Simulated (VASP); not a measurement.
Crystal: GeAu2.

```
CELL_PARAMETERS angstrom
0.00000 3.80408 3.80408
3.80408 0.00000 3.80408
3.80408 3.80408 0.00000
ATOMIC_POSITIONS crystal
Ge 0.00000 0.00000 0.00000
Ge 0.25000 0.25000 0.25000
Au 0.62500 0.62500 0.62500
Au 0.12500 0.62500 0.62500
Au 0.62500 0.62500 0.12500
Au 0.62500 0.12500 0.62500
```

```yaml
Program: VASP 6.6.1
Task: relaxation of cell and atoms
Functional: PBE
Potentials_or_basis: VASP PAW PBE potentials, release 64 (Ge_d, Au)
Cutoff: 600 eV
k_mesh: 4 × 4 × 4
Occupations: gaussian, width 0.1 eV
Spin: no spin polarisation
```

At the start: pressure 11.8 GPa; volume 18.35 Å³/atom.

Where does the relaxation end?

Over 3 steps the energy falls by 57.3 meV/atom and the volume is 20.11 Å³/atom (+9.6 %); space group Fd-3m (No. 227, to 0.1 Å) before and after.

Step by step:
```
step  energy change (eV)  largest force (eV/Å)  pressure (GPa)  volume (Å³)
   1              0.0000                0.0000           11.76       110.10
   2             -0.0182                0.0000           -7.42       132.98
   3             -0.3439                0.0000           -0.15       120.64
```

Final structure:
```xyz
6
Lattice="0.0000 3.9218 3.9218 3.9218 0.0000 3.9218 3.9218 3.9218 0.0000" Properties=species:S:1:pos:R:3 pbc="T T T"
Ge    0.0000    0.0000    0.0000
Ge    1.9609    1.9609    1.9609
Au    4.9023    4.9023    4.9023
Au    4.9023    2.9414    2.9414
Au    2.9414    2.9414    4.9023
Au    2.9414    4.9023    2.9414
```

Time and hardware: the PBE cell relaxation behind this (6 atoms in its input) took 1.7 min (wall time) on one MPI rank of AMD EPYC 9R45 (Zen 5). Launch command: `mpirun -np 1 vasp_std > vasp.out`. The host was shared, so the time is rough.
